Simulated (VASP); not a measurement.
# LuPbBr5 (P4/mmm) in VASP: single point with r2SCAN+rVV10

Aim: the single point of LuPbBr5 with r2SCAN+rVV10.

Program: VASP 6.6.1. These are calculated values, not measurements. Logs are shortened: lines on timing, memory, paths and dates and some standing lists are left out, and cuts for length are marked.

## (1) The cell of the first run

Symmetry: P4/mmm, No. 123, tetragonal system. The conventional cell has a = 5.022 Å, b = 5.022 Å, c = 7.690 Å, α = 90.00°, β = 90.00°, γ = 90.00°. Lu (site symmetry 4/mmm) has 12 Br at 3.21 to 3.55 Å within 4.2 Å. Pb (site symmetry 4/mmm) has 10 Br at 3.12 to 3.84 Å within 4.1 Å. Within 4.1 Å of Br (site symmetry 2mm) lie 2 Pb at 3.12 Å and 2 Lu at 3.21 Å and 8 Br at 3.21 to 4.00 Å. Br (site symmetry 4/mmm) has 8 Br at 3.21 Å and 4 Lu at 3.55 Å and 2 Pb at 3.84 Å within 4.2 Å.

## (2) Single point, r2SCAN+rVV10

POSCAR

```
LuPbBr5
1.0
    5.0224226997      0.0000000000      0.0000000000
    0.0000000000      5.0224226997      0.0000000000
    0.0000000000      0.0000000000      7.6897884769
Lu Pb Br
1 1 5
Direct
    0.5000000000      0.5000000000      0.0000000000
    0.0000000000      0.0000000000      0.5000000000
    0.0000000000      0.5000000000      0.2598202885
    0.0000000000      0.5000000000      0.7401797115
    0.5000000000      0.0000000000      0.2598202885
    0.5000000000      0.0000000000      0.7401797115
    0.0000000000      0.0000000000      0.0000000000
```

INCAR.step1

```
SYSTEM = LuPbBr5
ALGO     = Normal         ! electronic algorithm
EDIFF    = 1E-4           ! SCF threshold, eV
ENCUT    = 520            ! plane-wave cutoff, eV
GGA      = PE             ! functional
ISMEAR   = -1             ! smearing method
LASPH    = .TRUE.         ! aspherical terms in the spheres
LCHARG   = .FALSE.        ! write CHGCAR
LREAL    = .FALSE.        ! projectors in reciprocal space
LWAVE    = .TRUE.         ! write WAVECAR
NBANDS   = 46             ! bands
NELM     = 100            ! most SCF steps
PREC     = Accurate       ! precision mode
SIGMA    = 0.03           ! smearing width, eV
```

INCAR.step2

```
SYSTEM = LuPbBr5
ALGO     = Normal         ! electronic algorithm
BPARAM   = 11.95        
CPARAM   = 0.0093       
EDIFF    = 1E-6           ! SCF threshold, eV
ENCUT    = 520            ! plane-wave cutoff, eV
ISIF     = 2              ! what is computed and relaxed
ISMEAR   = -1             ! smearing method
ISTART   = 1            
IVDW_NL  = 2            
LASPH    = .TRUE.         ! aspherical terms in the spheres
LCHARG   = .FALSE.        ! write CHGCAR
LMIXTAU  = .TRUE.       
LREAL    = .FALSE.        ! projectors in reciprocal space
LUSE_VDW = .TRUE.       
LWAVE    = .FALSE.        ! write WAVECAR
METAGGA  = R2SCAN         ! meta-GGA
NBANDS   = 46             ! bands
NELM     = 100            ! most SCF steps
PREC     = Accurate       ! precision mode
SIGMA    = 0.03           ! smearing width, eV
```

KPOINTS

```
k-points
0
G
  6 6 4
  0 0 0
```

Potentials or basis: VASP PAW PBE potentials, release 64 (Lu, Pb_d, Br).

Started as:

```bash
cat potpaw_PBE.64/Lu/POTCAR potpaw_PBE.64/Pb_d/POTCAR potpaw_PBE.64/Br/POTCAR > POTCAR
cp INCAR.step1 INCAR
mpirun -np 1 vasp_std > vasp.out
cp INCAR.step2 INCAR
mpirun -np 1 vasp_std > vasp.out
```

OUTCAR:

```text
SYSTEM = LuPbBr5
   BPARAM = 11.95
   EDIFF = 1E-6
   ENCUT = 520
   ISIF = 2
   ISMEAR = -1
   ISTART = 1
   IVDW_NL = 2
   LASPH = .TRUE.
   LREAL = .FALSE.
   METAGGA = R2SCAN
   NELM = 100
   PREC = Accurate

 ion  position               nearest neighbor table
   1  0.500  0.500  0.000-   3 3.21   4 3.21   5 3.21   6 3.21   5 3.21   6 3.21   3 3.21   4 3.21

   2  0.000  0.000  0.500-   3 3.12   4 3.12   5 3.12   6 3.12   3 3.12   4 3.12   5 3.12   6 3.12

   3  0.000  0.500  0.260-   2 3.12   2 3.12   1 3.21   1 3.21
   4  0.000  0.500  0.740-   2 3.12   2 3.12   1 3.21   1 3.21
   5  0.500  0.000  0.260-   2 3.12   2 3.12   1 3.21   1 3.21
   6  0.500  0.000  0.740-   2 3.12   2 3.12   1 3.21   1 3.21
   7  0.000  0.000  0.000-

  LATTYP: Found a simple tetragonal cell.
 ALAT       =     5.0224226997
 C/A-ratio  =     1.5310914546

  Lattice vectors:

 A1 = (   5.0224226997,   0.0000000000,   0.0000000000)
 A2 = (   0.0000000000,   5.0224226997,   0.0000000000)
 A3 = (   0.0000000000,   0.0000000000,   7.6897884769)

Analysis of symmetry for initial positions (statically):
=====================================================================
 Subroutine PRICEL returns:
 Original cell was already a primitive cell.

 Routine SETGRP: Setting up the symmetry group for a
 simple tetragonal supercell.

 Subroutine GETGRP returns: Found 16 space group operations
 (whereof 16 operations were pure point group operations)
 out of a pool of 16 trial point group operations.

The static configuration has the point symmetry D_4h.

Analysis of symmetry for dynamics (positions and initial velocities):
=====================================================================
 Subroutine PRICEL returns:
 Original cell was already a primitive cell.

 Routine SETGRP: Setting up the symmetry group for a
 simple tetragonal supercell.

 Subroutine GETGRP returns: Found 16 space group operations
 (whereof 16 operations were pure point group operations)
 out of a pool of 16 trial point group operations.

The dynamic configuration has the point symmetry D_4h.

 Subroutine INISYM returns: Found 16 space group operations
 (whereof 16 operations are pure point group operations),
 and found     1 'primitive' translations

----------------------------------------------------------------------------------------

                                     Primitive cell

  volume of cell :     193.9728

  direct lattice vectors                    reciprocal lattice vectors
     5.022422700  0.000000000  0.000000000     0.199107096  0.000000000  0.000000000
     0.000000000  5.022422700  0.000000000     0.000000000  0.199107096  0.000000000
     0.000000000  0.000000000  7.689788477     0.000000000  0.000000000  0.130042589

  length of vectors
     5.022422700  5.022422700  7.689788477     0.199107096  0.199107096  0.130042589

  position of ions in fractional coordinates (direct lattice)
     0.500000000  0.500000000  0.000000000
     0.000000000  0.000000000  0.500000000
     0.000000000  0.500000000  0.259820289
     0.000000000  0.500000000  0.740179711
     0.500000000  0.000000000  0.259820289
     0.500000000  0.000000000  0.740179711
     0.000000000  0.000000000  0.000000000

  ion indices of the primitive-cell ions
   primitive index   ion index
                 1           1
                 2           2
                 3           3
                 4           4
                 5           5
                 6           6
                 7           7

----------------------------------------------------------------------------------------

 KPOINTS: k-points

Automatic generation of k-mesh.
 Grid dimensions read from file:
 generate k-points for:    6    6    4

 Generating k-lattice:

  Cartesian coordinates                     Fractional coordinates (reciprocal lattice)
     0.033184516  0.000000000  0.000000000     0.166666667  0.000000000  0.000000000
     0.000000000  0.033184516  0.000000000     0.000000000  0.166666667  0.000000000
     0.000000000  0.000000000  0.032510647     0.000000000  0.000000000  0.250000000

  Length of vectors
     0.033184516  0.033184516  0.032510647

  Shift w.r.t. Gamma in fractional coordinates (k-lattice)
     0.000000000  0.000000000  0.000000000

 Subroutine IBZKPT returns following result:
 ===========================================

 Found     30 irreducible k-points:

 Following reciprocal coordinates:
            Coordinates               Weight
  0.000000  0.000000  0.000000      1.000000
  0.166667  0.000000  0.000000      4.000000
  0.333333  0.000000  0.000000      4.000000
  0.500000  0.000000  0.000000      2.000000
  0.166667  0.166667  0.000000      4.000000
  0.333333  0.166667  0.000000      8.000000
[... 16 lines left out ...]
  0.333333  0.000000  0.500000      4.000000
  0.500000  0.000000  0.500000      2.000000
 [... further k-points ...]
   k-points           NKPTS =     30   k-points in BZ     NKDIM =     30   number of bands    NBANDS=     46
   number of dos      NEDOS =    301   number of ions     NIONS =      7
   total plane-waves  NPLWV =  96000
   dimension x,y,z NGX =    40 NGY =   40 NGZ =   60
   dimension x,y,z NGXF=    80 NGYF=   80 NGZF=  120
   ions per type =               1   1   5
   NGX,Y,Z   is equivalent  to a cutoff of  13.24, 13.24, 12.97 a.u.
   NGXF,Y,Z  is equivalent  to a cutoff of  26.48, 26.48, 25.94 a.u.
 SYSTEM =  LuPbBr5
   PREC   = accura    normal or accurate (medium, high low for compatibility)
   ISTART =      1    job   : 0-new  1-cont  2-samecut
   ICHARG =      0    charge: 1-file 2-atom 10-const
   ISPIN  =      1    spin polarized calculation?
   LNONCOLLINEAR =      F non collinear calculations
   LSORBIT =      F    spin-orbit coupling
   LASPH  =      T    aspherical Exc in radial PAW
   ENCUT  =  520.0 eV  38.22 Ry    6.18 a.u.   9.34  9.34 14.30*2*pi/ulx,y,z
   NELM   =    100;   NELMIN=  2; NELMDL=  0     # of ELM steps
   EDIFF  = 0.1E-05   stopping-criterion for ELM
   LREAL  =      F    real-space projection
   EDIFFG = 0.1E-04   stopping-criterion for IOM
   NSW    =      0    number of steps for IOM
   IBRION =     -1    ionic relax: 0-MD 1-quasi-New 2-CG
   NFREE  =      0    steps in history (QN), initial steepest desc. (CG)
   ISIF   =      2    stress and relaxation
   ISYM   =      2    0-nonsym 1-usesym 2-fastsym
   POTIM  = 0.5000    time-step for ionic-motion
   TEBEG  =    0.0;   TEEND  =   0.0 temperature during run
   PSTRESS=    0.0 pullay stress
   NELECT =      74.0000    total number of electrons
   NUPDOWN=      -1.0000    fix difference up-down
   EMIN   =  10.00;   EMAX   =-10.00  energy-range for DOS
   EFERMI =   0.00;   METHOD = LEGACY
   ISMEAR =    -1;   SIGMA  =   0.03  broadening in eV -4-tet -1-fermi 0-gaus
   EFERMI_NEDOS =   21; number of points for ismear=-14 and -15
   IALGO  =     38    algorithm
   IMIX   =      4    mixing-type and parameters
     AMIX     =   0.40;   BMIX     =  1.00
     AMIX_MAG =   1.60;   BMIX_MAG =  1.00
  volume/ion in A,a.u.               =      27.71       187.00
  Fermi-wavevector in a.u.,A,eV,Ry     =   1.187331  2.243730 19.180876  1.409755
  Thomas-Fermi vector in A             =   2.323484
   LORBIT       =      0    0 simple, 1 ext, 2 COOP (PROOUT), +10 PAW based schemes
   METAGGA = R2SCAN    functional components
   LHFCALC =     F    Hartree Fock is set to
   AEXX    =    0.0000 exact exchange contribution
   IVDW_NL    =     2    kernel type
   BPARAM     =11.9500
   IVDW    =     0    specifies the selected vdW correction
   LEPSILON=     F    determine dielectric tensor
   LRPA    =     F    only Hartree local field effects (RPA)
 non-spin polarized calculation
  energy-cutoff  :      520.00
  volume of cell :      193.97
 maximum number of plane-waves:      5248
 NGX is ok and might be reduce to    40

 number of electron      74.0000000 magnetization

 Free energy of the ion-electron system (eV)
  ---------------------------------------------------
  ext. energy  EPLUGINS =         0.00000000
  ---------------------------------------------------
  free energy    TOTEN  =      -166.49583504 eV

  energy without entropy =     -166.49583504  energy(sigma->0) =     -166.49583504

 E-fermi :   3.9177     XC(G=0):  -9.9148

 val. band max:        3.3062174578   @ k =   0.5000   0.5000   0.5000
 cond. band min:       4.5149274264   @ k =   0.0000   0.0000   0.0000
 fundamental gap:      1.2087099686
 Fermi energy:         3.9177030909

 k-point     1 :       0.0000    0.0000    0.0000
  band No.  band energies     occupation
      1     -57.0040      2.00000
      2     -26.9013      2.00000
      3     -26.8741      2.00000
      4     -26.8741      2.00000
      5     -14.3303      2.00000
      6     -14.2560      2.00000
[... 38 lines left out ...]
     45       6.7219      0.00000
     46       6.7219      0.00000

 k-point     2 :       0.1667    0.0000    0.0000
  band No.  band energies     occupation
      1     -57.0040      2.00000
      2     -26.9011      2.00000
      3     -26.8751      2.00000
      4     -26.8740      2.00000
      5     -14.3229      2.00000
      6     -14.2654      2.00000
[... 38 lines left out ...]
     45       6.7661      0.00000
     46       6.9931      0.00000

 k-point     3 :       0.3333    0.0000    0.0000
  band No.  band energies     occupation
      1     -57.0040      2.00000
      2     -26.9007      2.00000
      3     -26.8771      2.00000
      4     -26.8739      2.00000
      5     -14.3086      2.00000
      6     -14.2967      2.00000
[... 1018 lines left out ...]
     45       6.9583      0.00000
     46       7.1271      0.00000

 k-point    24 :       0.5000    0.0000    0.5000
  band No.  band energies     occupation
      1     -57.0040      2.00000
      2     -26.9005      2.00000
      3     -26.8781      2.00000
      4     -26.8738      2.00000
      5     -14.3142      2.00000
      6     -14.3006      2.00000
[... 38 lines left out ...]
     45       6.9166      0.00000
     46       7.0869      0.00000

 [... further k-points ...]

------------------------ aborting loop because EDIFF is reached ----------------------------------------

  FORCE on cell =-STRESS in cart. coord.  units (eV):
  Direction    XX          YY          ZZ          XY          YZ          ZX
  --------------------------------------------------------------------------------------
  -------------------------------------------------------------------------------------
  Total        0.2220770      0.2220770      0.1772411      0.0000000      0.0000000      0.0000000
  in kB        1.8343120      1.8343120      1.4639764      0.0000000      0.0000000      0.0000000
  external PRESSURE =       1.7108668 kB  Pullay stress =       0.0000000 kB

 VOLUME and BASIS-vectors are now :
 -----------------------------------------------------------------------------
  energy-cutoff  :      520.00
  volume of cell :      193.97
      direct lattice vectors                 reciprocal lattice vectors
     5.022422700  0.000000000  0.000000000     0.199107096  0.000000000  0.000000000
     0.000000000  5.022422700  0.000000000     0.000000000  0.199107096  0.000000000
     0.000000000  0.000000000  7.689788477     0.000000000  0.000000000  0.130042589

 POSITION                                       TOTAL-FORCE (eV/Angst)
 -----------------------------------------------------------------------------------
      2.51121      2.51121      0.00000         0.000000      0.000000      0.000000
      0.00000      0.00000      3.84489         0.000000      0.000000      0.000000
      0.00000      2.51121      1.99796        -0.000000     -0.000000      0.007732
      0.00000      2.51121      5.69183         0.000000     -0.000000     -0.007732
      2.51121      0.00000      1.99796         0.000000      0.000000      0.007732
      2.51121      0.00000      5.69183        -0.000000      0.000000     -0.007732
      0.00000      0.00000      0.00000         0.000000      0.000000      0.000000
 -----------------------------------------------------------------------------------
    total drift:                               -0.000000     -0.000000     -0.000000

  FREE ENERGIE OF THE ION-ELECTRON SYSTEM (eV)
  ---------------------------------------------------
  free  energy   TOTEN  =      -166.4958350420 eV

  energy  without entropy=     -166.4958350420  energy(sigma->0) =     -166.49583504
```

Wall time 27 min (1 thread of Intel Xeon 8481C, shared host); peak memory 0.85 GiB.

Results:

| Property | Result |
| --- | --- |
| Free energy | -166.4958 eV |
| Pressure | 0.2 GPa |
| Largest force | 0.008 eV/Å |
| Band gap on the k mesh | 1.21 eV (least direct gap 1.64 eV) |

Forces on the atoms (eV/Å):
```
Lu   0.000  0.000  0.000
Pb   0.000  0.000  0.000
Br   0.000  0.000  0.008
Br   0.000  0.000 -0.008
Br   0.000  0.000  0.008
Br   0.000  0.000 -0.008
Br   0.000  0.000  0.000
```

Levels at points of the mesh, in eV from the valence-band top:
```
           k point  band 34  band 35  band 36  band 37  band 38  band 39  band 40  band 41
(0.00, 0.00, 0.00)    -2.14    -1.77    -1.73    -1.73     1.21     1.70     2.17     2.77
(0.50, 0.00, 0.00)    -1.92    -1.86    -1.58    -0.51     1.91     2.51     2.92     3.10
(0.50, 0.50, 0.00)    -1.64    -1.62    -1.62    -0.75     1.37     2.38     2.78     2.78
(0.00, 0.00, 0.50)    -2.53    -1.07    -1.07    -0.90     1.35     1.70     2.12     2.22
(0.50, 0.00, 0.50)    -2.04    -1.19    -0.90    -0.49     2.39     2.78     3.00     3.01
(0.50, 0.50, 0.50)    -1.70    -0.81    -0.81     0.00     1.64     1.91     2.21     2.21
```

Caveat: the PAW data sets were made with another functional, which shifts forces and pressure a little; spin-orbit coupling is left out, which moves the levels of the heavy elements. A k mesh can miss the band edges.
